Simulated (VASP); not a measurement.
Runs of VASP 6.6.1 on MgB2. The structure is that of space group P6/mmm (No. 191), or close to it. The cells are those of the table. 

```tsv
cell	gap on the mesh (eV)	pressure (GPa)
a = 3.085, b = 3.085, c = 3.417 Å, angles 90.0, 90.0, 120.0°, 3 atoms	none	-5.1
a = 3.147, b = 3.147, c = 3.523 Å, angles 90.0, 90.0, 120.0°, 3 atoms	none	-13.9
a = 3.085, b = 3.085, c = 3.488 Å, angles 90.0, 90.0, 120.0°, 3 atoms	none	(a)
a = 3.085, b = 3.085, c = 3.558 Å, angles 90.0, 90.0, 120.0°, 3 atoms	none	-9.1
```

Alike in all rows: task electric field gradients; level LDA; potentials or basis VASP PAW LDA potentials, release 64 (Mg, B); no spin polarisation; k mesh 12 × 12 × 9; cutoff (eV) 520; smearing fermi-dirac 0.05 eV.

Question: Fill in the values left out.

Answer: (a) -7.2.

Caveats: the cell stands under tension (at least some runs); the stress differs along the axes, from -8 to 1 GPa (at least some runs); the stress differs along the axes, from -17 to -8 GPa (at least some runs).

A gap of «none» marks levels without a gap at the run's occupations.

Timing: 4 timed runs behind this (inputs of 3 atoms) took 19 to 28 s of wall time each, on one MPI rank of Intel Xeon 8481C. Launch command: `mpirun -np 1 vasp_std > vasp.out`. The hosts were shared with other jobs, which can slow a run.
